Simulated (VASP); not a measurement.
Here is a VASP 6.6.1 calculation.

Contents of INCAR:

```
SYSTEM = Ag
ALGO = Normal ; EDIFF = 1E-6
ENCUT = 500 ; GGA = PE
GGA_COMPAT = .FALSE. ; ISIF = 2
ISMEAR = 0 ; LASPH = .TRUE.
LCHARG = .FALSE. ; LREAL = .FALSE.
LWAVE = .FALSE. ; NBANDS = 12
NELM = 120 ; PREC = Accurate
SIGMA = 0.1
```

The input KPOINTS:

```
k-points
0
G
  8 8 8
  0 0 0
```

POSCAR

```
Ag
1.0
   -1.6229757833      1.6229757833      1.6229757833
    1.6229757833     -1.6229757833      1.6229757833
    1.6229757833      1.6229757833     -1.6229757833
Ag
1
Direct
    0.0000000000      0.0000000000      0.0000000000
```

Potentials or basis: VASP PAW PBE potentials, release 64 (Ag).

Command:

```console
$ cat potpaw_PBE.64/Ag/POTCAR > POTCAR
$ mpirun -np 1 vasp_std > vasp.out
```

(1) What does it give for the band gap on the k mesh?

(2) What does it give for the pressure?

Answers

(1) zero (an odd number of electrons rules out a gap without spin polarisation).

(2) 5.0 GPa.

Caveat: the cell stands under pressure.

Timing: the PBE single point behind this took 5 s on one MPI rank of Intel Xeon 8481C. The host was shared with other jobs.
